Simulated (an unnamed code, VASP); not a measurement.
**BH4C2F3: VASP beside the unnamed code**

```
C H B F
1.0
     7.89872    0.00000    0.00000
     0.00000    7.89872    0.00000
     0.00000    0.00000    7.89872
C H B F
8 16 4 12
Direct
  0.52146 0.39178 0.17464
  0.55741 0.55545 0.15496
  0.16348 0.71726 0.95713
  0.20600 0.83449 0.07053
  0.39151 0.11631 0.50113
  0.36686 0.02776 0.64244
  0.97749 0.24862 0.08690
  0.98837 0.22600 0.92043
  0.59915 0.31067 0.25479
  0.41062 0.33252 0.11699
  0.66578 0.61459 0.21672
  0.47767 0.63602 0.07640
  0.13190 0.58780 0.99393
  0.15489 0.74649 0.82244
  0.21112 0.80675 0.20586
  0.23704 0.96389 0.03368
  0.40927 0.05495 0.37831
  0.40110 0.25401 0.50225
  0.36357 0.88994 0.64285
  0.34747 0.09007 0.76426
  0.91231 0.35752 0.13989
  0.03625 0.16134 0.17638
  0.93211 0.31415 0.83075
  0.05830 0.12075 0.86550
  0.82817 0.93314 0.48757
  0.67022 0.54638 0.70066
  0.71253 0.95941 0.00061
  0.10262 0.51494 0.46200
  0.80094 0.08806 0.43169
  0.97800 0.89124 0.54980
  0.70707 0.81657 0.47995
  0.52462 0.61209 0.74944
  0.67549 0.42672 0.58377
  0.81388 0.59792 0.77123
  0.57652 0.04024 0.05640
  0.81081 0.87878 0.10917
  0.74128 0.95111 0.83588
  0.24142 0.59832 0.50375
  0.99893 0.57753 0.34591
  0.06607 0.36947 0.53563
```

Alike in both runs: functional PBE; dispersion D3(BJ); k mesh 1 × 1 × 1; occupations fermi-dirac, width 0.05 eV; no spin polarisation.

The unnamed code relaxed the structure, and its values are those at the end. VASP's run is a single point on that final structure, the one shown.

|  | VASP | unnamed code |
| --- | --- | --- |
| version | VASP 6.6.1 | unnamed code |
| potentials or method | VASP PAW PBE potentials, release 64 (C, H, B, F) | scalar-relativistic, plane waves, PAW |
| plane-wave cutoff (eV) | 520 | 420 |
| valence electrons in the cell | 144 | 144 |

The unnamed code gave:

* rms of the force components (eV/Å): 0.054

Task: Estimate VASP's values.

Result: rms of the force components (eV/Å): 0.106.

Time and hardware:

- unnamed code: 43 s of wall time on 1 thread of an Arm Neoverse V2, started by `dft run input.yaml --threads 1 --pin off --max-ram 3072MiB --backend cpu --events-out ev --progress --plain --runs-dir out`.

Each time is that of a single run on a shared host, so it is rough. The unnamed code's time covers its whole relaxation, of 12 steps. The unnamed code was a development build.
